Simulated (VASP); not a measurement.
A run of VASP 6.6.1:

POSCAR

```
TiB
1.0
    0.0000000000      2.1010000000      2.1010000000
    2.1010000000      0.0000000000      2.1010000000
    2.1010000000      2.1010000000      0.0000000000
Ti B
1 1
Direct
    0.2050000000      0.2050000000      0.2050000000
    0.0450000000      0.0450000000      0.0450000000
```

Contents of INCAR.step1:

```
SYSTEM = TiB
  PREC = Accurate
  ENCUT = 520
  ISMEAR = -1
  SIGMA = 0.05
  LREAL = .False.
  LASPH = .True.
  NELM = 100
  NBANDS = 14
  GGA = PE
  ALGO = Normal
  EDIFF = 1E-4
  LWAVE = .True.
  LCHARG = .False.
```

Contents of INCAR.step2:

```
SYSTEM = TiB
  PREC = Accurate
  ENCUT = 520
  EDIFF = 1E-8
  ISMEAR = -1
  SIGMA = 0.05
  LREAL = .False.
  LASPH = .True.
  NELM = 100
  ALGO = Normal
  ISIF = 2
  LWAVE = .False.
  LCHARG = .False.
  METAGGA = R2SCAN
  LMIXTAU = .True.
  LEFG = .True.
  NBANDS = 14
  ISTART = 1
```

File KPOINTS:

```
regular mesh
0
Gamma
  12 12 12
  0 0 0
```

Potentials or basis: VASP PAW PBE potentials, release 64 (Ti_sv, B).

Launch:

```bash
$ cat potpaw_PBE.64/Ti_sv/POTCAR potpaw_PBE.64/B/POTCAR > POTCAR
$ cp INCAR.step1 INCAR
$ mpirun -np 1 vasp_std > vasp.out
$ cp INCAR.step2 INCAR
$ mpirun -np 1 vasp_std > vasp.out
```

Hardware: 1 thread of Intel Xeon 8259CL (shared host).

Task: Estimate the wall time of this run.

Result: It took 4.8 min on 1 thread of Intel Xeon 8259CL, on a shared host, peak memory 0.19 GiB. Counts: k points 189.
